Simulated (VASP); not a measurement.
Write the native input for VASP 6.6.1 that does the following.

| Property | Result |
| --- | --- |
| Task | single point |
| Functional | PBE |
| Potentials or basis | VASP PAW PBE potentials, release 64 (Zn, Ge_d, N) |
| Cutoff | 600 eV |
| k mesh | 4 × 3 × 2 |
| Occupations | gaussian, width 0.15 eV |
| Spin | no spin polarisation |
| Dipole correction | no |
| Further INCAR settings | ALGO = Normal; EDIFF = 1e-06; NBANDS = 33 |

The structure of ZnGe2N2 lies in POSCAR:

```
ZnGe2N2
1.0
    4.2183983078      0.0000000000      0.0000000000
    0.0000000000      4.3474839920      0.0000000000
    0.0000000000      0.0000000000      5.3159048864
Zn Ge N
1 2 2
Direct
    0.5000000000      0.5000000000      0.0000000000
    0.0000000000      0.5000000000      0.7396753619
    0.0000000000      0.5000000000      0.2603246381
    0.0000000000      0.0000000000      0.3860241506
    0.0000000000      0.0000000000      0.6139758494
```

The cell was generated, and may not be a known phase.

The input as run:

INCAR

```
SYSTEM = ZnGe2N2
PREC = Accurate
ENCUT = 600
EDIFF = 1E-6
ISMEAR = 0
SIGMA = 0.15
LREAL = .False.
LASPH = .True.
NELM = 120
ALGO = Normal
ISIF = 2
LWAVE = .False.
LCHARG = .True.
GGA = PE
LELF = .True.
LVHAR = .True.
NBANDS = 33
GGA_COMPAT = .False.
```

KPOINTS

```
Automatic mesh
0
Gamma
  4 3 2
  0 0 0
```

Potentials or basis: VASP PAW PBE potentials, release 64 (Zn, Ge_d, N).

Launch:

```sh
$ cat potpaw_PBE.64/Zn/POTCAR potpaw_PBE.64/Ge_d/POTCAR potpaw_PBE.64/N/POTCAR > POTCAR
$ mpirun -np 1 vasp_std > vasp.out
```

Results of the run:

- Pressure: 0.1 GPa
- Largest force: 0.340 eV/Å
- Band gap on the k mesh: zero (bands 25 and 26 overlap by 2.29 eV)

Caveat: the k points lie up to 0.59 Å⁻¹ apart, too coarse for converged energies and pressures of a metal; the standard files for N, O and F lose accuracy on very short bonds.

Run time: 89 s on 1 thread of Intel Xeon 8481C (shared host), peak memory 0.24 GiB.
